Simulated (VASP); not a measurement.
## CdGeSe2Br: single point with PBEsol

Crystal: CdGeSe2Br.

```
Ge Cd Br Se
1.0
     0.00000    3.95352    0.00000
     6.50606   -1.97676    0.00000
     0.18822    0.00000   -9.71452
Ge Cd Br Se
2 2 2 4
Direct
  0.20448 0.53885 0.29894
  0.73459 0.40565 0.68334
  0.97789 0.00324 0.99993
  0.98711 0.00626 0.51206
  0.38009 0.72770 0.92731
  0.59670 0.27733 0.05527
  0.36961 0.72315 0.54868
  0.68324 0.30143 0.44120
  0.97948 0.84335 0.27592
  0.05546 0.16426 0.74950
```

| Quantity | Value |
| --- | --- |
| Program | VASP 6.6.1 |
| Task | single point |
| Functional | PBEsol |
| Potentials or basis | VASP PAW PBE potentials, release 64 (Ge_d, Cd, Br, Se) |
| Cutoff | 410 eV |
| k mesh | 4 × 2 × 2 |
| Occupations | fermi-dirac, width 0.1 eV |
| Spin | no spin polarisation |
| Dipole correction | no |
| Further INCAR settings | ALGO = Normal; EDIFF = 1e-06; NBANDS = 56 |

```yaml
Pressure: 1.0 GPa
Largest_force: 1.245 eV/Å
Band_gap_on_the_k_mesh: zero (bands 45 and 46 overlap by 0.35 eV)
```

Forces on the atoms (eV/Å):
```
Ge   0.653  0.423 -0.517
Ge   1.047 -0.666  0.110
Cd  -0.458  0.088 -0.704
Cd  -0.179  0.341  0.200
Br   0.030 -0.270 -0.059
Br   0.225  0.304 -0.291
Se  -0.988 -0.413 -0.221
Se  -0.233 -0.409  0.377
Se  -0.456 -0.242  1.087
Se   0.360  0.845  0.019
```

Stress tensor (GPa, compression positive):
```
 1.02 -0.59 -0.35
-0.59  0.11 -0.06
-0.35 -0.06  1.94
```

Levels at points of the mesh, in eV from the Fermi level:
| k point | band 43 | band 44 | band 45 | band 46 | band 47 | band 48 |
| --- | --- | --- | --- | --- | --- | --- |
| (0.00, 0.00, 0.00) | -0.79 | -0.29 | -0.16 | 0.22 | 1.80 | 2.54 |
| (0.50, 0.00, 0.00) | -0.96 | -0.69 | -0.63 | 0.00 | 2.63 | 2.82 |
| (0.00, 0.50, 0.00) | -0.39 | -0.26 | -0.03 | 0.30 | 2.00 | 2.68 |
| (0.50, 0.50, 0.00) | -1.21 | -0.73 | -0.45 | -0.11 | 2.67 | 2.96 |
| (0.00, 0.00, 0.50) | -0.72 | -0.30 | -0.12 | 0.35 | 1.96 | 2.21 |
| (0.50, 0.00, 0.50) | -0.94 | -0.53 | -0.26 | 0.03 | 2.24 | 2.72 |
| (0.00, 0.50, 0.50) | -0.40 | -0.14 | -0.05 | 0.23 | 2.17 | 2.46 |
| (0.50, 0.50, 0.50) | -0.99 | -0.61 | -0.29 | -0.25 | 2.55 | 2.69 |

Run time: 120 s on 1 thread of Intel(R) Xeon(R) Processor (Emerald Rapids), with other jobs on the host, peak memory 0.34 GiB.

Caveat: the k points lie up to 0.48 Å⁻¹ apart; the PAW data sets were made with another functional, which shifts forces and pressure a little.
